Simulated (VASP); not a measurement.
Write the native input for VASP 6.6.1 that does the following.

| Property | Result |
| --- | --- |
| Task | single point |
| Functional | PBE |
| Potentials or basis | VASP PAW PBE potentials, release 64 (Mg, Se) |
| Cutoff | 600 eV |
| k mesh | 8 × 8 × 8 |
| Occupations | fermi-dirac, width 0.02 eV |
| Spin | no spin polarisation |
| Dipole correction | no |
| Further INCAR settings | ALGO = Normal; EDIFF = 1e-06; NBANDS = 11 |

The structure of MgSe lies in POSCAR:

```
MgSe
1.0
    0.1044980920      2.9888333336      2.9888333336
    2.9888333336      0.1044980920      2.9888333336
    2.9888333336      2.9888333336      0.1044980920
Mg Se
1 1
Direct
    0.0033613658      0.0033613658      0.0033613658
    0.2466386342      0.2466386342      0.2466386342
```

This cell differs from its parent crystal: epitaxial 111 strain -3.0%.

These files were run (other wordings do the same):

INCAR

```
SYSTEM = MgSe
  PREC = Accurate
  ENCUT = 600
  EDIFF = 1E-6
  ISMEAR = -1
  SIGMA = 0.02
  LREAL = .False.
  LASPH = .True.
  NELM = 120
  ALGO = Normal
  ISIF = 2
  LWAVE = .False.
  LCHARG = .False.
  GGA = PE
  NBANDS = 11
  GGA_COMPAT = .False.
```

KPOINTS

```
regular mesh
0
Gamma
  8 8 8
  0 0 0
```

Potentials or basis: VASP PAW PBE potentials, release 64 (Mg, Se).

The run is started by

```bash
$ cat potpaw_PBE.64/Mg/POTCAR potpaw_PBE.64/Se/POTCAR > POTCAR
$ mpirun -np 1 vasp_std > vasp.out
```

Results of the run:

- Pressure: 3.1 GPa
- Largest force: 0.009 eV/Å
- Band gap on the k mesh: 2.63 eV, direct

Caveat: the cell differs from its parent crystal (epitaxial 111 strain -3.0%).

Run time: 18 s on 1 thread of Intel(R) Xeon(R) 6975P-C (Granite Rapids) (shared host), peak memory 0.23 GiB.
